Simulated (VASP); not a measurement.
Pd, 1 atom in the cell. The structure is tetragonal, space group I4/mmm (No. 139). Conventional cell: a = 2.781 Å, b = 2.781 Å, c = 3.699 Å, α = 90.00°, β = 90.00°, γ = 90.00°. Pd (site symmetry 4/mmm) has 14 Pd at 2.70 to 3.70 Å within 3.7 Å.  This cell differs from its parent crystal: strained.

- Program: VASP 6.6.1
- Task: single point
- Functional: PBE
- Potentials or basis: VASP PAW PBE potentials, release 64 (Pd)
- Cutoff: 520 eV
- k mesh: 16 × 16 × 16
- Occupations: gaussian, width 0.1 eV
- Spin: no spin polarisation
- Dipole correction: no
- Further INCAR settings: ALGO = Fast; EDIFF = 1e-07; NBANDS = 11

Potentials or basis: VASP PAW PBE potentials, release 64 (Pd).

Launch:

```bash
$ cat potpaw_PBE.64/Pd/POTCAR > POTCAR
$ mpirun -np 1 vasp_std > vasp.out
```

Hardware: 1 thread of Intel(R) Xeon(R) 6975P-C (Granite Rapids), with other jobs on the host.

Question: How long does it take, and how much memory?

Answer: Wall time 24 s on 1 thread of Intel(R) Xeon(R) 6975P-C (Granite Rapids) (shared host), peak memory 0.17 GiB. Counts: scf iterations 14, k points 349.
